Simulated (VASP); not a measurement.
A run of VASP 6.6.1 is set up as follows.

Contents of INCAR:

```
PREC = Accurate
ENCUT = 500
EDIFF = 1E-8
ISMEAR = 0
SIGMA = 0.15
LREAL = F
LASPH = T
NELM = 120
ALGO = Normal
ISIF = 2
LWAVE = F
LCHARG = F
GGA = PS
IBRION = 8
NSW = 1
GGA_COMPAT = F
```

File KPOINTS:

```
Automatic mesh
0
Gamma
  14 14 14
```

File POSCAR:

```
YRh
1.0
    3.3833961201      0.0000000000      0.0000000000
    0.0000000000      3.3833961201      0.0000000000
    0.0000000000      0.0000000000      3.3833961201
Y Rh
1 1
Direct
    0.5000000000      0.5000000000      0.5000000000
    0.0000000000      0.0000000000      0.0000000000
```

Potentials or basis: VASP PAW PBE potentials, release 64 (Y_sv, Rh_pv).

Run with:

```bash
$ cat potpaw_PBE.64/Y_sv/POTCAR potpaw_PBE.64/Rh_pv/POTCAR > POTCAR
$ mpirun -np 1 vasp_std > vasp.out
```

What does it give for the highest phonon frequency at Γ?

147 cm⁻¹.

Phonon frequencies in cm⁻¹ (negative: imaginary):
```csv
q point,frequencies
"(0.000, 0.000, 0.000)",0 0 0 147 147 147
```

Time and hardware: the PBEsol phonon run behind this needed 30 min (wall time) on one MPI rank of AMD EPYC 7R13. The host was shared with other jobs, which can slow a run.
